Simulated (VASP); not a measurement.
The system is SrTi2O4.

```xyz
14
Lattice="0.0000 4.4850 4.4850 4.4850 0.0000 4.4850 4.4850 4.4850 0.0000" Properties=species:S:1:pos:R:3 pbc="T T T"
Sr    6.7275    6.7275    6.7275
Sr    4.4850    4.4850    4.4850
Ti    3.3638    3.3638    1.1213
Ti    1.1213    3.3638    3.3638
Ti    3.3638    1.1213    3.3638
Ti    1.1213    1.1213    1.1213
O     8.0282    8.0282    8.0282
O     5.4269    8.0282    5.4268
O     8.0282    5.4269    5.4269
O     5.7857    5.7857    3.1844
O     5.4268    5.4268    8.0282
O     5.7857    3.1844    5.7857
O     3.1844    5.7857    5.7857
O     3.1844    3.1844    3.1844
```

| Item | Value |
| --- | --- |
| Program | VASP 6.6.1 |
| Task | relaxation of cell and atoms |
| Functional | PBE |
| Potentials or basis | VASP PAW PBE potentials, release 64 (Sr_sv, Ti_sv, O) |
| Cutoff | 600 eV |
| k mesh | 3 × 3 × 3 |
| Occupations | gaussian, width 0.15 eV |
| Spin | collinear spin |
| Starting moments | [0.0, 0.0, 1.0, 1.0, 1.0, 1.0, 0.0, 0.0, 0.0, 0.0, 0.0, 0.0, 0.0, 0.0] μB |

At the start: pressure 4.3 GPa; volume 12.89 Å³/atom.

Task: Where does the relaxation end?

Result: Over 4 steps the energy falls by 8.2 meV/atom and the volume is 13.30 Å³/atom (+3.2 %); space group Fd-3m (No. 227, to 0.1 Å) before and after; moment 1.57 μB per cell.

The path:
```csv
step,energy change (eV),largest force (eV/Å),pressure (GPa),volume (Å³)
1,0.0000,0.4310,4.28,180.43
2,-0.0910,0.0879,-2.32,189.57
3,-0.1086,0.1771,-0.53,186.87
4,-0.1142,0.0420,0.17,186.24
```

Final structure:
```cif
data_structure
_symmetry_space_group_name_H-M 'P 1'
_symmetry_Int_Tables_number 1
_cell_length_a 6.4100
_cell_length_b 6.4100
_cell_length_c 6.4100
_cell_angle_alpha 60.000
_cell_angle_beta 60.000
_cell_angle_gamma 60.000
_cell_volume 186.24
loop_
_atom_site_label
_atom_site_type_symbol
_atom_site_fract_x
_atom_site_fract_y
_atom_site_fract_z
_atom_site_occupancy
Sr1 Sr 0.75000 0.75000 0.75000 1
Sr2 Sr 0.50000 0.50000 0.50000 1
Ti1 Ti 0.12500 0.12500 0.62500 1
Ti2 Ti 0.62500 0.12500 0.12500 1
Ti3 Ti 0.12500 0.62500 0.12500 1
Ti4 Ti 0.12500 0.12500 0.12500 1
O1 O 0.89653 0.89653 0.89653 1
O2 O 0.89653 0.31040 0.89653 1
O3 O 0.31040 0.89653 0.89653 1
O4 O 0.35347 0.35347 0.93960 1
O5 O 0.89653 0.89653 0.31040 1
O6 O 0.35347 0.93960 0.35347 1
O7 O 0.93960 0.35347 0.35347 1
O8 O 0.35347 0.35347 0.35347 1
```

Caveat: the k points lie up to 0.40 Å⁻¹ apart in the final cell; a moment this small can come from the mesh or the smearing; the relaxation stopped at a loose force limit of 0.08 eV/Å, so its end isn't a converged minimum.

Run time: the PBE cell relaxation behind this (14 atoms in its input) took 8 min on one MPI rank of Intel Xeon 6975P-C (Granite Rapids). Command: `mpirun -np 1 vasp_std > vasp.out`. The host was shared with other jobs, which can slow a run.
